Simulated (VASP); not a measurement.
## Ga2AsP: single point with r2SCAN

Ga2AsP:

```xyz
4
Lattice="1.9692 1.1369 6.4049 -1.9692 1.1369 6.4049 0.0000 -2.2739 6.4049" Properties=species:S:1:pos:R:3 pbc="T T T"
Ga    0.0000    0.0000   19.1706
Ga    0.0000    0.0000    9.6540
P     0.0000    0.0000   12.0104
As    0.0000    0.0000    2.3981
```

* Program: VASP 6.6.1
* Task: single point
* Functional: r2SCAN
* Potentials or basis: VASP PAW PBE potentials, release 64 (Ga_d, P, As)
* Cutoff: 550 eV
* k mesh: 4 × 4 × 4
* Occupations: gaussian, width 0.01 eV
* Spin: no spin polarisation
* Dipole correction: no
* Further INCAR settings: ALGO = Normal; EDIFF = 1e-06; NBANDS = 26

| Item | Value |
| --- | --- |
| Pressure | 0.0 GPa |
| Largest force | 0.054 eV/Å |
| Band gap on the k mesh | 1.42 eV |

Forces on the atoms (eV/Å):
```
Ga   0.000  0.000 -0.054
Ga   0.000  0.000 -0.018
P    0.000  0.000  0.022
As   0.000  0.000  0.050
```

Stress tensor (GPa, compression positive):
```
 0.09  0.00  0.00
 0.00  0.09  0.00
 0.00  0.00 -0.11
```

Levels at points of the mesh, in eV from the valence-band top:
```
           k point  band 15  band 16  band 17  band 18  band 19  band 20  band 21  band 22
(0.00, 0.00, 0.00)    -1.35    -0.09     0.00     0.00     1.42     1.64     3.95     3.95
(0.50, 0.00, 0.00)    -3.47    -3.34    -2.42    -1.96     2.31     2.78     5.13     5.19
(0.50, 0.50, 0.00)    -2.90    -2.85    -1.25    -1.21     1.55     1.73     1.98     4.89
(0.50, 0.50, 0.50)    -1.09    -1.09    -0.48    -0.48     1.80     2.29     4.68     4.68
```

Run time: 9.4 min on 1 thread of Intel Xeon 8481C, on a shared host, peak memory 0.45 GiB.

Caveat: the k points lie up to 0.47 Å⁻¹ apart; the PAW data sets were made with another functional, which shifts forces and pressure a little. A k mesh can miss the band edges.
